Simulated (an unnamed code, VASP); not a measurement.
## SrO: VASP beside the unnamed code

Contents of POSCAR:

```
SrO
1.0
    0.0000000000      2.6000000000      2.6000000000
    2.6000000000      0.0000000000      2.6000000000
    2.6000000000      2.6000000000      0.0000000000
Sr O
1 1
Direct
    0.0000000000      0.0000000000      0.0000000000
    0.5000000000      0.5000000000      0.5000000000
```

INCAR.step1

```
SYSTEM = SrO
PREC     = Accurate       ! precision mode
ENCUT    = 520            ! plane-wave cutoff, eV
EDIFF    = 1E-5           ! SCF threshold, eV
ISMEAR   = -1             ! smearing method
SIGMA    = 0.02           ! smearing width, eV
LREAL    = .False.        ! projectors in reciprocal space
LASPH    = .True.         ! aspherical terms in the spheres
NELM     = 60             ! most SCF steps
ALGO     = Normal         ! electronic algorithm
ISIF     = 2              ! what is computed and relaxed
LWAVE    = .True.         ! write WAVECAR
LCHARG   = .False.        ! write CHGCAR
NBANDS   = 15             ! bands
GGA      = PE             ! functional
```

File INCAR.step2:

```
SYSTEM = SrO
PREC     = Accurate       ! precision mode
ENCUT    = 520            ! plane-wave cutoff, eV
EDIFF    = 1E-6           ! SCF threshold, eV
ISMEAR   = -1             ! smearing method
SIGMA    = 0.02           ! smearing width, eV
LREAL    = .False.        ! projectors in reciprocal space
LASPH    = .True.         ! aspherical terms in the spheres
NELM     = 60             ! most SCF steps
ALGO     = Normal         ! electronic algorithm
ISIF     = 2              ! what is computed and relaxed
LWAVE    = .False.        ! write WAVECAR
LCHARG   = .False.        ! write CHGCAR
GGA      = PE             ! functional
LHFCALC  = .True.         ! exact exchange
HFSCREEN = 0.2079         ! screening, 1/A
PRECFOCK = Normal       
NBANDS   = 15             ! bands
ISTART   = 1
```

File KPOINTS:

```
regular mesh
0
Gamma
  6 6 6
  0 0 0
```

Input for the unnamed code:

```yaml
crystal:
  lattice:
    - [0, 2.6, 2.6]
    - [2.6, 0, 2.6]
    - [2.6, 2.6, 0]
  atoms:
    - { symbol: Sr, position: [0, 0, 0] }
    - { symbol: O, position: [0.5, 0.5, 0.5] }
kpoints:
  mp_grid: { grid: [6, 6, 6] }
hamiltonian:
  xc: hse06
  pseudopotentials:
    kind: all_electron
    relativity: scalar
    datasets: crystal
    dataset_attempts: all
    nuclear_model: point
scf:
  occupations: { method: fermi_dirac, width: 0.02 }
  convergence: { dr2_threshold: "1e-9 eV" }
  max_iter: 400
  exx: { singularity: regularized }
  lower_state_search: "off"
output:
  forces: true
  stress: true
```

Alike in both runs: task single point; functional HSE06; k mesh 6 × 6 × 6; occupations fermi-dirac, width 0.02 eV; no spin polarisation.

```csv
,VASP,unnamed code
version,VASP 6.6.1,unnamed-code development build
potentials or method,"VASP PAW PBE potentials, release 64 (Sr_sv, O), cutoff 520 eV","plane waves, all-electron PAW datasets generated for the crystal"
```

|  | VASP | unnamed code | unnamed code less VASP |
| --- | --- | --- | --- |
| gap on the k mesh at the Fermi level (eV) | 4.75 | 4.79 | +0.047 |

The unnamed code ran all-electron here, and VASP with PAW potentials.

Command: `mpirun -np 1 vasp_std > vasp.out`.
